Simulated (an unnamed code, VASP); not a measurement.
K in VASP and in the unnamed code

The input INCAR:

```
  ALGO = Normal
  EDIFF = 1E-6
  ENCUT = 500
  GGA = PE
  GGA_COMPAT = False
  ISIF = 2
  ISMEAR = 0
  LASPH = True
  LCHARG = False
  LREAL = False
  LUSENCCL = False
  LWAVE = False
  NBANDS = 36
  NELM = 120
  PREC = Accurate
  SIGMA = 0.15
```

KPOINTS

```
k-points
0
Gamma
  13 9 5
```

File POSCAR:

```
K
1.0
    0.2276712823     -4.6471577322     -0.6543226467
    0.9958545339      1.0039531477     -6.5386572807
   15.9498980288     -0.6242727649      2.2210254810
K
6
Direct
    0.2713918781      0.2514984109      0.6567100469
    0.2523029378      0.2500690300      0.0729663486
    0.2618474079      0.2507837204      0.3648381978
    0.7763323816      0.7520751844      0.8027075734
    0.7572434413      0.7506458034      0.2189638750
    0.7667879114      0.7513604939      0.5108357242
```

Input for the unnamed code:

```yaml
crystal:
  lattice:
    - [0.2276712823, -4.6471577322, -0.6543226467]
    - [0.9958545339, 1.0039531477, -6.5386572807]
    - [15.9498980288, -0.6242727649, 2.221025481]
  atoms:
    - { symbol: K, position: [0.2713918781, 0.2514984109, 0.6567100469] }
    - { symbol: K, position: [0.2523029378, 0.25006903, 0.0729663486] }
    - { symbol: K, position: [0.2618474079, 0.2507837204, 0.3648381978] }
    - { symbol: K, position: [0.7763323816, 0.7520751844, 0.8027075734] }
    - { symbol: K, position: [0.7572434413, 0.7506458034, 0.218963875] }
    - { symbol: K, position: [0.7667879114, 0.7513604939, 0.5108357242] }
basis:
  ecutwfc: 420
kpoints:
  mp_grid: { grid: [13, 9, 5] }
hamiltonian:
  xc: pbe
scf:
  occupations: { method: gaussian, width: 0.15 }
output:
  forces: true
  stress: true
  eigenvalues: true
```

Alike in both runs: task single point; functional PBE; k mesh 13 × 9 × 5; occupations gaussian, width 0.15 eV; no spin polarisation.

```csv
,VASP,unnamed code
version,VASP 6.6.1,unnamed code
potentials or method,"VASP PAW PBE potentials, release 64 (K_sv), cutoff 500 eV","scalar-relativistic, plane waves, PAW"
valence electrons in the cell,54,54
```

VASP gave:

| Quantity | Value |
| --- | --- |
| gap on the k mesh at the Fermi level (eV) | none |
| pressure (GPa) | -0.2 |
| traceless stress, the component that is largest in VASP (GPa) | 0.10 |
| rms of the force components (eV/Å) | 0.040 |

Question: What did the unnamed code give for the same quantities?

Answer: gap on the k mesh at the Fermi level (eV): none; pressure (GPa): -0.2; traceless stress, the component that is largest in VASP (GPa): 0.10; rms of the force components (eV/Å): 0.039.

Atom by atom the forces differ by 0.000 eV/Å (rms over components). A gap of «none» marks a metal or a gap that the smearing closes.

Cost of the runs:

- unnamed code: 142 s of wall time on 2 threads of an Arm Neoverse V1, started by `dft run input.yaml --threads 2 --pin off --max-ram 5120MiB --backend cpu --events-out ev --progress --plain --runs-dir out`.

Each run was timed once on a host shared with other jobs, which can slow it. A time includes anything else that the run computed. The unnamed code was a development build.
